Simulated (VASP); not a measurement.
# Cr (Fm-3m) in VASP: notebook

Cr is run at these levels: PBE; tasks: single point.

Everything below comes from runs of VASP 6.6.1. Logs are shortened: lines on timing, memory, paths and dates and some standing lists are left out, and cuts for length are marked.

## Step 1: The cell of the first run

The structure is cubic, space group Fm-3m (No. 225). Conventional cell: a = 3.599 Å, b = 3.599 Å, c = 3.599 Å, α = 90.00°, β = 90.00°, γ = 90.00°. Within 3.4 Å of Cr (site symmetry m-3m) lie 12 Cr at 2.54 Å.

This isn't the form of Cr at room conditions, which is bcc.

## Step 2: Single point, PBE

The input, INCAR:

```
SYSTEM = Cr
ALGO = Normal ; EDIFF = 1E-6
ENCUT = 500 ; GGA = PE
GGA_COMPAT = .False. ; ISIF = 2
ISMEAR = -1 ; LASPH = .True.
LCHARG = .True. ; LELF = .True.
LREAL = .False. ; LVHAR = .True.
LWAVE = .False. ; NBANDS = 12
NELM = 120 ; PREC = Accurate
SIGMA = 0.06122561905347299
```

The input, KPOINTS:

```
k-points
0
Gamma
  52 52 52
  0 0 0
```

The input, POSCAR:

```
Cr
1.0
    0.0000000000      1.7995809415      1.7995809415
    1.7995809415      0.0000000000      1.7995809415
    1.7995809415      1.7995809415      0.0000000000
Cr
1
Direct
    0.0000000000      0.0000000000      0.0000000000
```

Potentials or basis: VASP PAW PBE potentials, release 64 (Cr_pv).

Run with:

```console
$ cat potpaw_PBE.64/Cr_pv/POTCAR > POTCAR
$ mpirun -np 1 vasp_std > vasp.out
```

OUTCAR:

```text
SYSTEM = Cr
   EDIFF = 1E-6
   ENCUT = 500
   GGA = PE
   ISIF = 2
   ISMEAR = -1
   LASPH = .True.
   LREAL = .False.
   NELM = 120
   PREC = Accurate

 ion  position               nearest neighbor table
   1  0.000  0.000  0.000-

  LATTYP: Found a face centered cubic cell.
 ALAT       =     3.5991618830

  Lattice vectors:

 A1 = (   0.0000000000,   1.7995809415,   1.7995809415)
 A2 = (   1.7995809415,   0.0000000000,   1.7995809415)
 A3 = (   1.7995809415,   1.7995809415,   0.0000000000)

Analysis of symmetry for initial positions (statically):
=====================================================================
 Subroutine PRICEL returns:
 Original cell was already a primitive cell.

 Routine SETGRP: Setting up the symmetry group for a
 face centered cubic supercell.

 Subroutine GETGRP returns: Found 48 space group operations
 (whereof 48 operations were pure point group operations)
 out of a pool of 48 trial point group operations.

The static configuration has the point symmetry O_h .

Analysis of symmetry for dynamics (positions and initial velocities):
=====================================================================
 Subroutine PRICEL returns:
 Original cell was already a primitive cell.

 Routine SETGRP: Setting up the symmetry group for a
 face centered cubic supercell.

 Subroutine GETGRP returns: Found 48 space group operations
 (whereof 48 operations were pure point group operations)
 out of a pool of 48 trial point group operations.

The dynamic configuration has the point symmetry O_h .

 Subroutine INISYM returns: Found 48 space group operations
 (whereof 48 operations are pure point group operations),
 and found     1 'primitive' translations

----------------------------------------------------------------------------------------

                                     Primitive cell

  volume of cell :      11.6559

  direct lattice vectors                    reciprocal lattice vectors
     0.000000000  1.799580941  1.799580941    -0.277842462  0.277842462  0.277842462
     1.799580941  0.000000000  1.799580941     0.277842462 -0.277842462  0.277842462
     1.799580941  1.799580941  0.000000000     0.277842462  0.277842462 -0.277842462

  length of vectors
     2.544991774  2.544991774  2.544991774     0.481237261  0.481237261  0.481237261

  position of ions in fractional coordinates (direct lattice)
     0.000000000  0.000000000  0.000000000

  ion indices of the primitive-cell ions
   primitive index   ion index
                 1           1

----------------------------------------------------------------------------------------

 KPOINTS: k-points

Automatic generation of k-mesh.
 Grid dimensions read from file:
 generate k-points for:   52   52   52

 Generating k-lattice:

  Cartesian coordinates                     Fractional coordinates (reciprocal lattice)
    -0.005343124  0.005343124  0.005343124     0.019230769  0.000000000  0.000000000
     0.005343124 -0.005343124  0.005343124     0.000000000  0.019230769  0.000000000
     0.005343124  0.005343124 -0.005343124     0.000000000  0.000000000  0.019230769

  Length of vectors
     0.009254563  0.009254563  0.009254563

  Shift w.r.t. Gamma in fractional coordinates (k-lattice)
     0.000000000  0.000000000  0.000000000

 Subroutine IBZKPT returns following result:
 ===========================================

 Found   3472 irreducible k-points:

 Following reciprocal coordinates:
            Coordinates               Weight
  0.000000  0.000000  0.000000      1.000000
  0.019231  0.000000  0.000000      8.000000
  0.038462  0.000000  0.000000      8.000000
  0.057692  0.000000  0.000000      8.000000
  0.076923  0.000000  0.000000      8.000000
  0.096154  0.000000  0.000000      8.000000
[... 16 lines left out ...]
  0.423077  0.000000  0.000000      8.000000
  0.442308  0.000000  0.000000      8.000000
 [... further k-points ...]
   k-points           NKPTS =   3472   k-points in BZ     NKDIM =   3472   number of bands    NBANDS=     12
   number of dos      NEDOS =    301   number of ions     NIONS =      1
   total plane-waves  NPLWV =   8000
   dimension x,y,z NGX =    20 NGY =   20 NGZ =   20
   dimension x,y,z NGXF=    40 NGYF=   40 NGZF=   40
   ions per type =               1
   NGX,Y,Z   is equivalent  to a cutoff of  13.06, 13.06, 13.06 a.u.
   NGXF,Y,Z  is equivalent  to a cutoff of  26.13, 26.13, 26.13 a.u.
 SYSTEM =  Cr
   PREC   = accura    normal or accurate (medium, high low for compatibility)
   ISTART =      0    job   : 0-new  1-cont  2-samecut
   ICHARG =      2    charge: 1-file 2-atom 10-const
   ISPIN  =      1    spin polarized calculation?
   LNONCOLLINEAR =      F non collinear calculations
   LSORBIT =      F    spin-orbit coupling
   LASPH  =      T    aspherical Exc in radial PAW
   ENCUT  =  500.0 eV  36.75 Ry    6.06 a.u.   4.64  4.64  4.64*2*pi/ulx,y,z
   NELM   =    120;   NELMIN=  2; NELMDL= -5     # of ELM steps
   EDIFF  = 0.1E-05   stopping-criterion for ELM
   LREAL  =      F    real-space projection
   EDIFFG = 0.1E-04   stopping-criterion for IOM
   NSW    =      0    number of steps for IOM
   IBRION =     -1    ionic relax: 0-MD 1-quasi-New 2-CG
   NFREE  =      0    steps in history (QN), initial steepest desc. (CG)
   ISIF   =      2    stress and relaxation
   ISYM   =      2    0-nonsym 1-usesym 2-fastsym
   POTIM  = 0.5000    time-step for ionic-motion
   TEBEG  =    0.0;   TEEND  =   0.0 temperature during run
   PSTRESS=    0.0 pullay stress
   NELECT =      12.0000    total number of electrons
   NUPDOWN=      -1.0000    fix difference up-down
   EMIN   =  10.00;   EMAX   =-10.00  energy-range for DOS
   EFERMI =   0.00;   METHOD = LEGACY
   ISMEAR =    -1;   SIGMA  =   0.06  broadening in eV -4-tet -1-fermi 0-gaus
   EFERMI_NEDOS =   21; number of points for ismear=-14 and -15
   IALGO  =     38    algorithm
   IMIX   =      4    mixing-type and parameters
     AMIX     =   0.40;   BMIX     =  1.00
     AMIX_MAG =   1.60;   BMIX_MAG =  1.00
  volume/ion in A,a.u.               =      11.66        78.66
  Fermi-wavevector in a.u.,A,eV,Ry     =   1.653055  3.123820 37.179137  2.732589
  Thomas-Fermi vector in A             =   2.741558
   LORBIT       =      0    0 simple, 1 ext, 2 COOP (PROOUT), +10 PAW based schemes
[... 43 lines left out ...]

 k-point     2 :       0.0192    0.0000    0.0000
  band No.  band energies     occupation
      1     -31.7444      2.00000
      2     -31.7414      2.00000
      3     -31.7414      2.00000
      4       3.0435      2.00000
      5      10.1441      1.99870
      6      10.1570      1.99839
      7      10.1570      1.99839
      8      11.9543      0.00000
      9      11.9543      0.00000
     10      18.1377      0.00000
     11      30.5267      0.00000
     12      36.0830      0.00000

 k-point     3 :       0.0385    0.0000    0.0000
  band No.  band energies     occupation
      1     -31.7545      2.00000
      2     -31.7427      2.00000
      3     -31.7427      2.00000
      4       3.0895      2.00000
      5      10.1217      1.99910
      6      10.1727      1.99793
      7      10.1727      1.99793
      8      11.9452      0.00000
      9      11.9452      0.00000
     10      18.1377      0.00000
     11      30.5480      0.00000
     12      35.6488      0.00000

 k-point     4 :       0.0577    0.0000    0.0000
  band No.  band energies     occupation
      1     -31.7713      2.00000
      2     -31.7448      2.00000
      3     -31.7448      2.00000
      4       3.1658      2.00000
      5      10.0852      1.99950
      6      10.1980      1.99687
      7      10.1980      1.99687
      8      11.9310      0.00000
      9      11.9310      0.00000
     10      18.1377      0.00000
     11      30.5766      0.00000
     12      35.0559      0.00000

 k-point     5 :       0.0769    0.0000    0.0000
  band No.  band energies     occupation
      1     -31.7943      2.00000
      2     -31.7476      2.00000
      3     -31.7476      2.00000
      4       3.2714      2.00000
      5      10.0360      1.99978
      6      10.2317      1.99457
      7      10.2317      1.99457
      8      11.9131      0.00000
      9      11.9131      0.00000
     10      18.1377      0.00000
     11      30.6014      0.00000
     12      34.3917      0.00000

 k-point     6 :       0.0962    0.0000    0.0000
  band No.  band energies     occupation
      1     -31.8233      2.00000
      2     -31.7513      2.00000
      3     -31.7513      2.00000
      4       3.4056      2.00000
      5       9.9760      1.99992
      6      10.2720      1.98954
      7      10.2720      1.98954
      8      11.8935      0.00000
      9      11.8935      0.00000
     10      18.1376      0.00000
     11      30.6024      0.00000
     12      33.7150      0.00000

 k-point     7 :       0.1154    0.0000    0.0000
  band No.  band energies     occupation
      1     -31.8577      2.00000
      2     -31.7556      2.00000
      3     -31.7556      2.00000
      4       3.5667      2.00000
      5       9.9076      1.99997
      6      10.3165      1.97850
      7      10.3165      1.97850
      8      11.8750      0.00000
      9      11.8750      0.00000
     10      18.1376      0.00000
     11      30.5449      0.00000
     12      33.0767      0.00000

 k-point     8 :       0.1346    0.0000    0.0000
  band No.  band energies     occupation
      1     -31.8970      2.00000
      2     -31.7606      2.00000
      3     -31.7606      2.00000
      4       3.7531      2.00000
      5       9.8335      1.99999
      6      10.3618      1.95544
      7      10.3618      1.95543
      8      11.8610      0.00000
      9      11.8610      0.00000
     10      18.1375      0.00000
     11      30.3736      0.00000
     12      32.5354      0.00000
[... 166 lines left out ...]
 k-point    20 :       0.3654    0.0000    0.0000
  band No.  band energies     occupation
      1     -32.4892      2.00000
      2     -31.8367      2.00000
      3     -31.8367      2.00000
      4       6.3886      2.00000
      5      10.1436      1.99871
      6      10.1984      1.99685
      7      10.1984      1.99685
      8      12.7493      0.00000
      9      12.7493      0.00000
     10      18.1350      0.00000
     11      22.7065      0.00000
     12      30.1421      0.00000

 k-point    21 :       0.3846    0.0000    0.0000
  band No.  band energies     occupation
      1     -32.5263      2.00000
      2     -31.8415      2.00000
      3     -31.8415      2.00000
      4       6.4720      2.00000
      5      10.1560      1.99842
      6      10.1560      1.99842
      7      10.3874      1.93305
      8      12.8556      0.00000
      9      12.8556      0.00000
     10      18.1344      0.00000
     11      22.1230      0.00000
     12      29.9741      0.00000

 k-point    22 :       0.4038    0.0000    0.0000
  band No.  band energies     occupation
      1     -32.5585      2.00000
      2     -31.8458      2.00000
      3     -31.8458      2.00000
      4       6.5299      2.00000
      5      10.1182      1.99915
      6      10.1182      1.99915
      7      10.6443      0.60640
      8      12.9512      0.00000
      9      12.9512      0.00000
     10      18.1336      0.00000
     11      21.5902      0.00000
     12      29.8262      0.00000

 k-point    23 :       0.4231    0.0000    0.0000
  band No.  band energies     occupation
      1     -32.5854      2.00000
      2     -31.8493      2.00000
      3     -31.8493      2.00000
      4       6.5681      2.00000
      5      10.0860      1.99950
      6      10.0860      1.99950
      7      10.8960      0.01417
      8      13.0334      0.00000
      9      13.0334      0.00000
     10      18.1327      0.00000
     11      21.1210      0.00000
     12      29.7015      0.00000

 k-point    24 :       0.4423    0.0000    0.0000
  band No.  band energies     occupation
      1     -32.6067      2.00000
      2     -31.8521      2.00000
      3     -31.8521      2.00000
      4       6.5922      2.00000
      5      10.0602      1.99967
      6      10.0602      1.99967
      7      11.1225      0.00035
      8      13.0999      0.00000
      9      13.0999      0.00000
     10      18.1315      0.00000
     11      20.7305      0.00000
     12      29.6023      0.00000

 [... further k-points ...]
[... 5 lines left out ...]
  --------------------------------------------------------------------------------------
  -------------------------------------------------------------------------------------
  Total        0.3081245      0.3081245      0.3081245     -0.0000000     -0.0000000      0.0000000
  in kB       42.3538257     42.3538257     42.3538257     -0.0000000     -0.0000000      0.0000000
  external PRESSURE =      42.3538257 kB  Pullay stress =       0.0000000 kB

 VOLUME and BASIS-vectors are now :
 -----------------------------------------------------------------------------
  energy-cutoff  :      500.00
  volume of cell :       11.66
      direct lattice vectors                 reciprocal lattice vectors
     0.000000000  1.799580941  1.799580941    -0.277842462  0.277842462  0.277842462
     1.799580941  0.000000000  1.799580941     0.277842462 -0.277842462  0.277842462
     1.799580941  1.799580941  0.000000000     0.277842462  0.277842462 -0.277842462

 POSITION                                       TOTAL-FORCE (eV/Angst)
 -----------------------------------------------------------------------------------
      0.00000      0.00000      0.00000         0.000000      0.000000      0.000000
 -----------------------------------------------------------------------------------
    total drift:                               -0.000000     -0.000000     -0.000000

  FREE ENERGIE OF THE ION-ELECTRON SYSTEM (eV)
  ---------------------------------------------------
  free  energy   TOTEN  =        -9.1310376087 eV

  energy  without entropy=       -9.1087977784  energy(sigma->0) =       -9.11991769
```

It took 6.2 min on 1 thread of Oxide Virtual Turin-like, shared host; peak memory 0.48 GiB.

Results:

```yaml
Free_energy: -9.1310 eV
Pressure: 4.2 GPa
Band_gap_on_the_k_mesh: zero (bands 6 and 7 overlap by 3.01 eV)
```

Caveat: the cell stands under pressure; the run has no spin polarisation. Spin polarisation is off, so any magnetic state and its effect on volume and gap are missing.

## Step 3: Single point, PBE

This run uses another cell than the first one, of 11.89 Å³/atom.

The input, INCAR:

```
PREC = Accurate
ENCUT = 500
EDIFF = 1E-6
ISMEAR = -1
SIGMA = 0.06122561905347299
LREAL = False
LASPH = True
NELM = 120
ALGO = Normal
ISIF = 2
LWAVE = False
LCHARG = False
GGA = PE
NBANDS = 12
GGA_COMPAT = False
```

The input, KPOINTS:

```
Automatic mesh
0
Gamma
  52 52 52
```

The input, POSCAR:

```
Cr
1.0
    0.0000000000      1.8117406411      1.8117406411
    1.8117406411      0.0000000000      1.8117406411
    1.8117406411      1.8117406411      0.0000000000
Cr
1
Direct
    0.0000000000      0.0000000000      0.0000000000
```

Potentials or basis: VASP PAW PBE potentials, release 64 (Cr_pv).

Run with:

```console
$ cat potpaw_PBE.64/Cr_pv/POTCAR > POTCAR
$ mpirun -np 1 vasp_std > vasp.out
```

Wall time 5.6 min (1 thread of Oxide Virtual Turin-like, shared host); peak memory 0.49 GiB.

Results (log left out):

* Free energy: -9.1339 eV
* Pressure: -0.7 GPa
* Band gap on the k mesh: zero (bands 6 and 7 overlap by 2.92 eV)

Levels at points of the mesh, in eV from the Fermi level:
| k point | band 3 | band 4 | band 5 | band 6 | band 7 | band 8 | band 9 | band 10 |
| --- | --- | --- | --- | --- | --- | --- | --- | --- |
| (0.00, 0.00, 0.00) | -42.37 | -7.50 | -0.43 | -0.43 | -0.43 | 1.33 | 1.33 | 7.52 |
| (0.50, 0.00, 0.00) | -42.48 | -3.90 | -0.55 | -0.55 | 0.82 | 2.52 | 2.52 | 7.51 |
| (0.50, 0.50, 0.00) | -42.67 | -4.10 | -3.26 | 2.49 | 2.83 | 2.83 | 3.70 | 7.52 |

Caveat: the run has no spin polarisation. Spin polarisation is off, so any magnetic state and its effect on volume and gap are missing.

## Step 4: Single point, PBE

This run uses another cell than the first one, of 12.13 Å³/atom.

The input, INCAR:

```
PREC     = Accurate       # precision mode
ENCUT    = 500            # plane-wave cutoff, eV
EDIFF    = 1E-6           # SCF threshold, eV
ISMEAR   = -1             # smearing method
SIGMA    = 0.06122561905347299 # smearing width, eV
LREAL    = False          # projectors in reciprocal space
LASPH    = True           # aspherical terms in the spheres
NELM     = 120            # most SCF steps
ALGO     = Normal         # electronic algorithm
ISIF     = 2              # what is computed and relaxed
LWAVE    = False          # write WAVECAR
LCHARG   = True           # write CHGCAR
GGA      = PE             # functional
LELF     = True           # ELF
LVHAR    = True         
NBANDS   = 12             # bands
GGA_COMPAT= False
```

KPOINTS is that of step 3.

The input, POSCAR:

```
Cr
1.0
    0.0000000000      1.8237392731      1.8237392731
    1.8237392731      0.0000000000      1.8237392731
    1.8237392731      1.8237392731      0.0000000000
Cr
1
Direct
    0.0000000000      0.0000000000      0.0000000000
```

Run with:

```console
$ cat potpaw_PBE.64/Cr_pv/POTCAR > POTCAR
$ mpirun -np 1 vasp_std > vasp.out
```

Wall time 6.4 min (1 thread of Oxide Virtual Turin-like, shared host); peak memory 0.51 GiB.

It converged, with:

* Free energy: -9.1297 eV
* Pressure: -5.2 GPa
* Band gap on the k mesh: zero (bands 6 and 7 overlap by 2.84 eV)

Levels at points of the mesh, in eV from the Fermi level:
```
           k point  band 2  band 3  band 4  band 5  band 6  band 7  band 8  band 9  band 10  band 11
(0.00, 0.00, 0.00)  -42.41  -42.41   -7.43   -0.41   -0.41   -0.41    1.29    1.29     7.50    19.67
(0.50, 0.00, 0.00)  -42.51  -42.51   -3.82   -0.53   -0.53    0.78    2.45    2.45     7.49     9.12
(0.50, 0.50, 0.00)  -42.68  -42.68   -3.99   -3.17    2.43    2.76    2.76    3.61     7.49    12.09
```

Caveat: the cell stands under tension; the run has no spin polarisation.

## Step 5: Single point, PBE

This run uses another cell than the first one, of 12.37 Å³/atom.

The input, INCAR:

```
ALGO = Normal ; EDIFF = 1E-6
ENCUT = 500 ; GGA = PE
GGA_COMPAT = F ; ISIF = 2
ISMEAR = -1 ; LASPH = T
LCHARG = F ; LREAL = F
LWAVE = F ; NBANDS = 12
NELM = 120 ; PREC = Accurate
SIGMA = 0.06122561905347299
```

The input, KPOINTS:

```
k-points
0
Gamma
  52 52 52
```

The input, POSCAR:

```
Cr
1.0
    0.0000000000      1.8355820678      1.8355820678
    1.8355820678      0.0000000000      1.8355820678
    1.8355820678      1.8355820678      0.0000000000
Cr
1
Direct
    0.0000000000      0.0000000000      0.0000000000
```

Run with:

```console
$ cat potpaw_PBE.64/Cr_pv/POTCAR > POTCAR
$ mpirun -np 1 vasp_std > vasp.out
```

Run time: 4.8 min. Hardware: 1 thread of Oxide Virtual Turin-like, shared host; peak memory 0.51 GiB.

It converged, with:

```yaml
Free_energy: -9.1192 eV
Pressure: -9.2 GPa
Band_gap_on_the_k_mesh: zero (bands 6 and 7 overlap by 2.76 eV)
```

Levels at points of the mesh, in eV from the Fermi level:
```tsv
k point	band 3	band 4	band 5	band 6	band 7	band 8	band 9	band 10
(0.00, 0.00, 0.00)	-42.44	-7.36	-0.40	-0.40	-0.40	1.26	1.26	7.48
(0.50, 0.00, 0.00)	-42.54	-3.74	-0.51	-0.51	0.75	2.39	2.39	7.46
(0.50, 0.50, 0.00)	-42.70	-3.89	-3.09	2.36	2.68	2.68	3.52	7.47
```

Caveat: the cell stands under tension; the run has no spin polarisation. Spin polarisation is off, so any magnetic state and its effect on volume and gap are missing.

## Step 6: Overview

```tsv
cell	gap on the mesh (eV)	pressure (GPa)
a = 2.545 Å, angles 60.0°, 1 atom	none	4.2
a = 2.562 Å, angles 60.0°, 1 atom	none	-0.7
a = 2.579 Å, angles 60.0°, 1 atom	none	-5.2
a = 2.596 Å, angles 60.0°, 1 atom	none	-9.2
```

Alike in all rows: task single point; level PBE; potentials or basis VASP PAW PBE potentials, release 64 (Cr_pv); no spin polarisation; k mesh 52 × 52 × 52; cutoff (eV) 500; smearing fermi-dirac 0.0612256 eV.

Caveats: the run has no spin polarisation; the cell stands under tension (at least some runs); the cell stands under pressure (at least some runs).

Absolute energies hang on the potentials; compare differences alone.
